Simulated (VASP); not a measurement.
Here is a VASP 6.6.1 calculation.

The input INCAR:

```
SYSTEM = Sn2Ir
PREC = Accurate ; ENCUT = 520
EDIFF = 1E-8 ; ISMEAR = -1
SIGMA = 0.15 ; LREAL = .FALSE.
LASPH = .TRUE. ; NELM = 80
ALGO = Fast ; ISIF = 2
LWAVE = .FALSE. ; LCHARG = .FALSE.
NBANDS = 26 ; IBRION = 8
NSW = 1
```

Contents of KPOINTS:

```
Automatic mesh
0
G
  12 12 12
  0 0 0
```

POSCAR

```
Sn2Ir
1.0
    0.0000000000      3.1378697546      3.1378697546
    3.1378697546      0.0000000000      3.1378697546
    3.1378697546      3.1378697546      0.0000000000
Sn Ir
2 1
Direct
    0.2500000000      0.2500000000      0.2500000000
    0.7500000000      0.7500000000      0.7500000000
    0.0000000000      0.0000000000      0.0000000000
```

Potentials or basis: VASP PAW LDA potentials, release 64 (Sn_d, Ir).

The run is started by

```sh
$ cat potpaw_LDA.64/Sn_d/POTCAR potpaw_LDA.64/Ir/POTCAR > POTCAR
$ mpirun -np 1 vasp_std > vasp.out
```

Q: Predict the highest phonon frequency at Γ.

A: 157 cm⁻¹.

Phonon frequencies in cm⁻¹ (negative: imaginary):
```
              q point                    frequencies
(0.000, 0.000, 0.000)  0 0 0 155 155 155 157 157 157
```

Caveat: the cell stands under pressure or tension, which shifts response properties.

Timing: the LDA phonon run behind this took 37 min (wall time) on one MPI rank of Intel Xeon 8259CL. The host was shared with other jobs.
